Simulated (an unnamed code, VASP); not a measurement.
**Os: VASP beside the unnamed code**

```
Os
1.0
    14.00000    0.00000    0.00000
     0.00000   14.40000    0.00000
     0.00000    0.00000   14.80000
Os
1
Direct
  0.50000 0.50000 0.50000
```

Alike in both runs: task single point; functional LDA; k mesh 1 × 1 × 1; occupations fermi-dirac, width 0.01 eV; collinear spin.

```csv
,VASP,unnamed code
version,VASP 6.6.1,unnamed code
potentials or method,"VASP PAW LDA potentials, release 64 (Os)","plane waves (420 eV) with PAW, scalar-relativistic"
plane-wave cutoff (eV),520,420
valence electrons in the cell,8,16
```

|  | VASP | unnamed code | unnamed code less VASP |
| --- | --- | --- | --- |
| net moment per atom (μB) | 4.00 | 4.00 | 0.000 |
| size of the moment on the site where the two differ most (μB) | 3.74 | 4.00 | +0.257 |

The unnamed code warns that its potentials were made for another functional, while VASP's fit it. LDA's correlation is that of Perdew and Zunger in VASP and of Perdew and Wang (1992) in the unnamed code. Site moments also hang on the region over which each program counts them. VASP's potentials hold 8 valence electrons a cell and the unnamed code's 16, so a difference there can come from the potentials and not from the codes. The unnamed code's warnings: open shared shell at semilocal close.

Neither program's run includes spin-orbit coupling.

Run times:

- unnamed code: 18 s of wall time on 4 threads of an Arm Neoverse V1, started by `dft run input.yaml --threads 4 --pin off --max-ram 8192MiB --backend cpu --events-out ev --progress --plain --runs-dir out`.

Each run was timed once on a host shared with other jobs, which can slow it. A time includes anything else that the run computed. The unnamed code was a development build. These times show the scale of the cost.
